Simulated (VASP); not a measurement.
# AlFe (CsCl type) (Pm-3m) in VASP: further runs, part 2 of 2

VASP 6.6.1.

## 6. Single point, HSE06

This run uses another cell than the first one, of 11.58 Å³/atom.

POSCAR reads:

```
AlFe
1.0
    2.8507376746      0.0000000000      0.0000000000
    0.0000000000      2.8507376746      0.0000000000
    0.0000000000      0.0000000000      2.8507376746
Fe Al
1 1
Direct
    0.0000000000      0.0000000000      0.0000000000
    0.5000000000      0.5000000000      0.5000000000
```

INCAR.step1 reads:

```
PREC = Accurate
ENCUT = 520
EDIFF = 1E-5
ISMEAR = -1
SIGMA = 0.1
LREAL = False
LASPH = True
NELM = 60
ALGO = Normal
ISIF = 2
LWAVE = True
LCHARG = False
GGA = PE
NBANDS = 12
```

INCAR.step2 reads:

```
PREC = Accurate
ENCUT = 520
EDIFF = 1E-7
ISMEAR = -1
SIGMA = 0.1
LREAL = False
LASPH = True
NELM = 60
ALGO = Normal
ISIF = 2
LWAVE = False
LCHARG = False
GGA = PE
LHFCALC = True
HFSCREEN = 0.2079
PRECFOCK = Normal
ISTART = 1
NBANDS = 12
```

KPOINTS reads:

```
regular mesh
0
Gamma
  4 4 4
```

Potentials or basis: VASP PAW PBE potentials, release 64 (Fe, Al).

Command:

```console
$ cat potpaw_PBE.64/Fe/POTCAR potpaw_PBE.64/Al/POTCAR > POTCAR
$ cp INCAR.step1 INCAR
$ mpirun -np 1 vasp_std > vasp.out
$ cp INCAR.step2 INCAR
$ mpirun -np 1 vasp_std > vasp.out
```

OUTCAR:

```text
PREC = Accurate
   ENCUT = 520
   EDIFF = 1E-7
   ISMEAR = -1
   LREAL = False
   LASPH = True
   NELM = 60
   ISIF = 2
   GGA = PE
   LHFCALC = True
   HFSCREEN = 0.2079
   PRECFOCK = Normal
   ISTART = 1

 ion  position               nearest neighbor table
   1  0.000  0.000  0.000-   2 2.47   2 2.47   2 2.47   2 2.47   2 2.47   2 2.47   2 2.47   2 2.47

   2  0.500  0.500  0.500-   1 2.47   1 2.47   1 2.47   1 2.47   1 2.47   1 2.47   1 2.47   1 2.47

  LATTYP: Found a simple cubic cell.
 ALAT       =     2.8507376746

  Lattice vectors:

 A1 = (   2.8507376746,   0.0000000000,   0.0000000000)
 A2 = (   0.0000000000,   2.8507376746,   0.0000000000)
 A3 = (   0.0000000000,   0.0000000000,   2.8507376746)

Analysis of symmetry for initial positions (statically):
=====================================================================
 Subroutine PRICEL returns:
 Original cell was already a primitive cell.

 Routine SETGRP: Setting up the symmetry group for a
 simple cubic supercell.

 Subroutine GETGRP returns: Found 48 space group operations
 (whereof 48 operations were pure point group operations)
 out of a pool of 48 trial point group operations.

The static configuration has the point symmetry O_h .

Analysis of symmetry for dynamics (positions and initial velocities):
=====================================================================
 Subroutine PRICEL returns:
 Original cell was already a primitive cell.

 Routine SETGRP: Setting up the symmetry group for a
 simple cubic supercell.

 Subroutine GETGRP returns: Found 48 space group operations
 (whereof 48 operations were pure point group operations)
 out of a pool of 48 trial point group operations.

The dynamic configuration has the point symmetry O_h .

 Subroutine INISYM returns: Found 48 space group operations
 (whereof 48 operations are pure point group operations),
 and found     1 'primitive' translations

----------------------------------------------------------------------------------------

                                     Primitive cell

  volume of cell :      23.1671

  direct lattice vectors                    reciprocal lattice vectors
     2.850737675  0.000000000  0.000000000     0.350786398  0.000000000  0.000000000
     0.000000000  2.850737675  0.000000000     0.000000000  0.350786398  0.000000000
     0.000000000  0.000000000  2.850737675     0.000000000  0.000000000  0.350786398

  length of vectors
     2.850737675  2.850737675  2.850737675     0.350786398  0.350786398  0.350786398

  position of ions in fractional coordinates (direct lattice)
     0.000000000  0.000000000  0.000000000
     0.500000000  0.500000000  0.500000000

  ion indices of the primitive-cell ions
   primitive index   ion index
                 1           1
                 2           2

----------------------------------------------------------------------------------------

 KPOINTS: regular mesh

Automatic generation of k-mesh.
 Grid dimensions read from file:
 generate k-points for:    4    4    4

[... 33 lines left out ...]
   dimension x,y,z NGX =    24 NGY =   24 NGZ =   24
   dimension x,y,z NGXF=    48 NGYF=   48 NGZF=   48
   ions per type =               1   1
   NGX,Y,Z   is equivalent  to a cutoff of  14.00, 14.00, 14.00 a.u.
   NGXF,Y,Z  is equivalent  to a cutoff of  27.99, 27.99, 27.99 a.u.
 SYSTEM =  unknown system
   PREC   = accura    normal or accurate (medium, high low for compatibility)
   ISTART =      1    job   : 0-new  1-cont  2-samecut
   ICHARG =      0    charge: 1-file 2-atom 10-const
   ISPIN  =      1    spin polarized calculation?
   LNONCOLLINEAR =      F non collinear calculations
   LSORBIT =      F    spin-orbit coupling
   LASPH  =      T    aspherical Exc in radial PAW
   ENCUT  =  520.0 eV  38.22 Ry    6.18 a.u.   5.30  5.30  5.30*2*pi/ulx,y,z
   NELM   =     60;   NELMIN=  2; NELMDL=  0     # of ELM steps
   EDIFF  = 0.1E-06   stopping-criterion for ELM
   LREAL  =      F    real-space projection
   EDIFFG = 0.1E-05   stopping-criterion for IOM
   NSW    =      0    number of steps for IOM
   IBRION =     -1    ionic relax: 0-MD 1-quasi-New 2-CG
   NFREE  =      0    steps in history (QN), initial steepest desc. (CG)
   ISIF   =      2    stress and relaxation
   ISYM   =      3    0-nonsym 1-usesym 2-fastsym
   POTIM  = 0.5000    time-step for ionic-motion
   TEBEG  =    0.0;   TEEND  =   0.0 temperature during run
   PSTRESS=    0.0 pullay stress
   NELECT =      11.0000    total number of electrons
   NUPDOWN=      -1.0000    fix difference up-down
   EMIN   =  10.00;   EMAX   =-10.00  energy-range for DOS
   EFERMI =   0.00;   METHOD = LEGACY
   ISMEAR =    -1;   SIGMA  =   0.10  broadening in eV -4-tet -1-fermi 0-gaus
   EFERMI_NEDOS =   21; number of points for ismear=-14 and -15
   IALGO  =     38    algorithm
   IMIX   =      1    mixing-type and parameters
     AMIX     =   0.40;   BMIX     =  1.00
     AMIX_MAG =   1.60;   BMIX_MAG =  1.00
  volume/ion in A,a.u.               =      11.58        78.17
  Fermi-wavevector in a.u.,A,eV,Ry     =   1.277169  2.413500 22.193298  1.631161
  Thomas-Fermi vector in A             =   2.409784
   LORBIT       =      0    0 simple, 1 ext, 2 COOP (PROOUT), +10 PAW based schemes
   GGA     = PE    functional components
   LHFCALC =     T    Hartree Fock is set to
   PRECFOCK=normal    Normal, Fast or Accurate (Low or Medium for compatibility)
   ENCUT4O =  -1.0   cutoff for four orbital integrals eV
   NKREDX  =     1    reduce k-point grid by
   NKREDY  =     1    reduce k-point grid by
   NKREDZ  =     1    reduce k-point grid by
   AEXX    =    0.2500 exact exchange contribution
   HFSCREEN=    0.2079 screening length (either q_TF or 0.3 A-1)
   HFSCREENC=   0.2079 screening length for correlation (either q_TF or 0.3 A-1)
   ENCUTFOCK=  -1.0 apply spherical cutoff to Coloumb kernel
   IVDW    =     0    specifies the selected vdW correction
   LEPSILON=     F    determine dielectric tensor
   LRPA    =     F    only Hartree local field effects (RPA)
 non-spin polarized calculation
  energy-cutoff  :      520.00
  volume of cell :       23.17
 maximum number of plane-waves:       647
 NGX is ok and might be reduce to    24
  NGX = 16; NGY = 16; NGZ = 16

 number of electron      11.0000001 magnetization

 Free energy of the ion-electron system (eV)
  ---------------------------------------------------
  ext. energy  EPLUGINS =         0.00000000
  ---------------------------------------------------
  free energy    TOTEN  =       -15.12678798 eV

  energy without entropy =      -15.09490726  energy(sigma->0) =      -15.11084762

 E-fermi :   7.5528     XC(G=0): -10.0062

 val. band max:        7.5109995802   @ k =   0.2500   0.0000   0.0000
 cond. band min:       7.6143368966   @ k =   0.5000   0.0000   0.0000
 fundamental gap:      0.1033373164
 Fermi energy:         7.5527585434

 k-point     1 :       0.0000    0.0000    0.0000
  band No.  band energies     occupation
      1      -3.8253      2.00000
      2       5.3231      2.00000
      3       5.3231      2.00000
      4       7.4105      1.61136
      5       7.4106      1.61131
      6       7.4106      1.61130
      7      15.3745      0.00000
      8      15.3745      0.00000
      9      15.3745      0.00000
     10      18.8745      0.00000
     11      18.8745      0.00000
     12      25.6761      0.00000
[... 121 lines left out ...]
 k-point    10 :       0.5000    0.5000    0.5000
  band No.  band energies     occupation
      1       3.5420      2.00000
      2       3.5420      2.00000
      3       3.5420      2.00000
      4       9.7290      0.00000
      5       9.7290      0.00000
      6      11.6189      0.00000
      7      11.6189      0.00000
      8      11.6189      0.00000
      9      13.2003      0.00000
     10      15.1245      0.00000
     11      15.1245      0.00000
     12      15.1245      0.00000

------------------------ aborting loop because EDIFF is reached ----------------------------------------

  FORCE on cell =-STRESS in cart. coord.  units (eV):
  Direction    XX          YY          ZZ          XY          YZ          ZX
  --------------------------------------------------------------------------------------
  -------------------------------------------------------------------------------------
  Total       -0.9846057     -0.9846057     -0.9846057     -0.0000000     -0.0000000     -0.0000000
  in kB      -68.0927947    -68.0927947    -68.0927947     -0.0000000     -0.0000000     -0.0000000
  external PRESSURE =     -68.0927947 kB  Pullay stress =       0.0000000 kB

 VOLUME and BASIS-vectors are now :
 -----------------------------------------------------------------------------
  energy-cutoff  :      520.00
  volume of cell :       23.17
      direct lattice vectors                 reciprocal lattice vectors
     2.850737675  0.000000000  0.000000000     0.350786398  0.000000000  0.000000000
     0.000000000  2.850737675  0.000000000     0.000000000  0.350786398  0.000000000
     0.000000000  0.000000000  2.850737675     0.000000000  0.000000000  0.350786398

 POSITION                                       TOTAL-FORCE (eV/Angst)
 -----------------------------------------------------------------------------------
      0.00000      0.00000      0.00000         0.000000      0.000000      0.000000
      1.42537      1.42537      1.42537         0.000000      0.000000      0.000000
 -----------------------------------------------------------------------------------
    total drift:                                0.000009      0.000012      0.000010

  FREE ENERGIE OF THE ION-ELECTRON SYSTEM (eV)
  ---------------------------------------------------
  free  energy   TOTEN  =       -15.1267879813 eV

  energy  without entropy=      -15.0949072600  energy(sigma->0) =      -15.11084762
```

Wall time 2.8 min (1 thread of AMD EPYC 7R43 (Zen 3), shared host); peak memory 0.2 GiB.

Results:

```yaml
Free_energy: -15.1268 eV
Pressure: -6.8 GPa
Band_gap_on_the_k_mesh: zero (an odd number of electrons rules out a gap without spin polarisation)
```

Caveat: the k points lie up to 0.55 Å⁻¹ apart, too coarse for converged energies and pressures of a metal; the PAW data sets were made with another functional, which shifts forces and pressure a little; the run has no spin polarisation. Spin polarisation is off, so any magnetic state and its effect on volume and gap are missing.

## 7. Summary

```csv
cell,gap on the mesh (eV),pressure (GPa)
"a = 2.791 Å, 2 atoms",none,6.2
"a = 2.821 Å, 2 atoms",none,-0.9
"a = 2.851 Å, 2 atoms",none,-6.8
```

Alike in all rows: task single point; level HSE06; potentials or basis VASP PAW PBE potentials, release 64 (Fe, Al); no spin polarisation; k mesh 4 × 4 × 4; cutoff (eV) 520; smearing fermi-dirac 0.1 eV.

Caveats: all runs use coarse meshes; the PAW data sets were made with another functional, which shifts forces and pressure a little; the run has no spin polarisation.

Absolute energies hang on the potentials; compare differences alone.

The gap in the log of VASP goes by the Fermi energy; the results here count the filled bands.